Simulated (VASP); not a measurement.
Set up this calculation in VASP 6.6.1, as the native input.

```
Task                   : relaxation of cell and atoms
Functional             : PBE
Potentials or basis    : VASP PAW PBE potentials, release 64 (In_d, Ga_d, N)
Cutoff                 : 600 eV
k mesh                 : 12 × 12 × 4
Occupations            : gaussian, width 0.1 eV
Spin                   : no spin polarisation
Dipole correction      : no
Further INCAR settings : ALGO = Normal; EDIFF = 1e-06; IBRION = 2; EDIFFG = -0.01; NSW = 100; ISIF = 3
```

The structure of InGa3N4 lies in POSCAR:

```
InGa3N4
1.0
    3.1278709078      0.0000000000      0.0000000000
    0.0000000000      3.1278709078      0.0000000000
    0.0000000000      0.0000000000      8.7629938682
In Ga N
1 3 4
Direct
    0.5000000000      0.5000000000      0.5000000000
    0.0000000000      0.0000000000      0.2351419173
    0.0000000000      0.0000000000      0.7648580827
    0.5000000000      0.5000000000      0.0000000000
    0.0000000000      0.0000000000      0.0000000000
    0.5000000000      0.5000000000      0.2344888323
    0.0000000000      0.0000000000      0.5000000000
    0.5000000000      0.5000000000      0.7655111677
```

The input as run:

INCAR

```
PREC = Accurate
ENCUT = 600
EDIFF = 1E-6
ISMEAR = 0
SIGMA = 0.1
LREAL = False
LASPH = True
NELM = 100
ALGO = Normal
ISIF = 3
LWAVE = False
LCHARG = False
GGA = PE
IBRION = 2
NSW = 100
EDIFFG = -0.01
```

KPOINTS

```
Automatic mesh
0
Gamma
  12 12 4
```

Potentials or basis: VASP PAW PBE potentials, release 64 (In_d, Ga_d, N).

Run with:

```sh
$ cat potpaw_PBE.64/In_d/POTCAR potpaw_PBE.64/Ga_d/POTCAR potpaw_PBE.64/N/POTCAR > POTCAR
$ mpirun -np 1 vasp_std > vasp.out
```

Results of the run:

- Relaxed volume: 10.72 Å³/atom
- Relaxed cell: a = 3.129 Å, b = 3.129 Å, c = 8.765 Å, α = 90.00°, β = 90.00°, γ = 90.00°
- Space group after relaxing (to 0.1 Å): P4/mmm (No. 123)
- Energy gained by relaxing: 0.0 meV/atom
- Ionic steps: 2
- Pressure after relaxing: -0.1 GPa
- Largest force after relaxing: 0.010 eV/Å
- Band gap on the k mesh: zero (bands 36 and 37 overlap by 0.51 eV)

Caveat: semilocal functionals underestimate gaps, and a narrow one can read as zero; spin-orbit coupling is left out, which moves the levels of the heavy elements.

Run time: 7 min on 1 thread of AMD EPYC 9R45 96-Core Processor (Zen 5) (shared host), peak memory 0.42 GiB.
